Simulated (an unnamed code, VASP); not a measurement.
# MoS3 in VASP and in the unnamed code

File INCAR:

```
  PREC = Accurate
  ENCUT = 600
  EDIFF = 1E-7
  ISMEAR = 0
  SIGMA = 0.1
  LREAL = F
  LASPH = T
  NELM = 150
  ALGO = Normal
  ISIF = 3
  LWAVE = F
  LCHARG = F
  LMAXMIX = 4
  LDAU = T
  LDAUTYPE = 2
  LDAUL = 2 -1
  LDAUU = 4.38 0
  LDAUJ = 0 0
  LDAUPRINT = 1
  GGA = PE
  IBRION = 2
  NSW = 80
  EDIFFG = -0.01
```

The input KPOINTS:

```
regular mesh
0
Gamma
  10 10 10
```

The input POSCAR:

```
MoS3
1.0
    4.6876554080      0.0000000000      0.0000000000
    0.0000000000      4.6876554080      0.0000000000
    0.0000000000      0.0000000000      4.6876554080
Mo S
1 3
Direct
    0.0000000000      0.0000000000      0.0000000000
    0.0000000000      0.0000000000      0.5000000000
    0.0000000000      0.5000000000      0.0000000000
    0.5000000000      0.0000000000      0.0000000000
```

Input for the unnamed code:

```yaml
crystal:
  lattice:
    - [4.687655408, 0.0, 0.0]
    - [0.0, 4.687655408, 0.0]
    - [0.0, 0.0, 4.687655408]
  atoms:
    - { symbol: Mo, position: [0.0, 0.0, 0.0] }
    - { symbol: S, position: [0.0, 0.0, 0.5] }
    - { symbol: S, position: [0.0, 0.5, 0.0] }
    - { symbol: S, position: [0.5, 0.0, 0.0] }
basis:
  ecutwfc: 420
kpoints:
  mp_grid: { grid: [10, 10, 10] }
hamiltonian:
  xc: pbe
  hubbard: { sites: [{ species: Mo, l: d, u_eff: 4.38 }] }
scf:
  occupations: { method: gaussian, width: 0.1 }
output:
  forces: true
  stress: true
  eigenvalues: true
relax:
  adjacent_minimum: "off"
  f_tol: 0.01
  max_steps: 60
  cell: { stress_tol: 0.1 }
```

Alike in both runs: task relaxation of cell and atoms; functional PBE; k mesh 10 × 10 × 10; occupations gaussian, width 0.1 eV; no spin polarisation; Hubbard terms Mo d U = 4.38 eV.

|  | VASP | unnamed code |
| --- | --- | --- |
| version | VASP 6.6.1 | unnamed code |
| potentials or method | VASP PAW PBE potentials, release 64 (Mo_sv, S) | scalar-relativistic, plane waves, PAW |
| plane-wave cutoff (eV) | 600 | 420 |
| valence electrons in the cell | 32 | 32 |

The unnamed code gave:

```
gap on the k mesh at the Fermi level, each at its own relaxed structure (eV)  : none
relaxed volume (Å³/atom)                                                      : 25.65
relaxed length of the cell vector where the two differ most in proportion (Å) : 4.682
```

Task: Which values does VASP return?

Result: gap on the k mesh at the Fermi level, each at its own relaxed structure (eV): none; relaxed volume (Å³/atom): 25.98; relaxed length of the cell vector where the two differ most in proportion (Å): 4.702.

The programs project onto different local orbitals, so the same U acts differently, and such runs can settle in different states. A gap of «none» marks a metal or a gap that the smearing closes. The unnamed code's warnings: filled band counts differ across k points.

Time and hardware:

- unnamed code: 13 s of wall time on 1 thread of an Intel Xeon Platinum 8559C (Emerald Rapids), started by `dft run input.yaml --threads 1 --pin off --max-ram 2560MiB --backend cpu --events-out ev --progress --plain --runs-dir out`.

Each time is that of a single run on a shared host, so it is rough. The unnamed code's time covers its whole relaxation, of 3 steps. The unnamed code was a development build. These times show the scale of the cost.
